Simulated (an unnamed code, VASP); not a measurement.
## Ni: VASP beside the unnamed code

```
Ni
1.0
     0.00000    1.71246    1.71246
     1.71246    0.00000    1.71246
     1.71246    1.71246    0.00000
Ni
1
Direct
  0.00000 0.00000 0.00000
```

Alike in both runs: task single point; functional LDA; k mesh 16 × 16 × 16; occupations fermi-dirac, width 1 eV; collinear spin.

```csv
,VASP,unnamed code
version,VASP 6.6.1,unnamed code
potentials or method,"VASP PAW LDA potentials, release 64 (Ni), cutoff 520 eV","plane waves (420 eV) with PAW, scalar-relativistic"
valence electrons in the cell,10,18
```

|  | VASP | unnamed code | unnamed code less VASP |
| --- | --- | --- | --- |
| pressure (GPa) | 21.8 | 22.0 | +0.18 |
| net moment per atom (μB) | 0.00 | 0.00 | -0.001 |

LDA's correlation is that of Perdew and Zunger in VASP and of Perdew and Wang (1992) in the unnamed code. VASP's potentials hold 10 valence electrons a cell and the unnamed code's 18, so a difference there can come from the potentials and not from the codes. The unnamed code's warnings: seeded moment not kept.

Cost of the runs:

|  | VASP | unnamed code |
| --- | --- | --- |
| wall time | not given | 2.4 s |
| run on | 1 core | 2 threads |
| processor | Intel Xeon Platinum 8488C (Sapphire Rapids) | Arm Neoverse V2 |
| launch command | `mpirun -np 1 vasp_std > vasp.out` | `dft run input.yaml --threads 2 --pin off --max-ram 5120MiB --backend cpu --events-out ev --progress --plain --runs-dir out` |

Each run was timed once on a shared host, so it is rough. A run may also have computed things that aren't shown. The unnamed code was a development build.
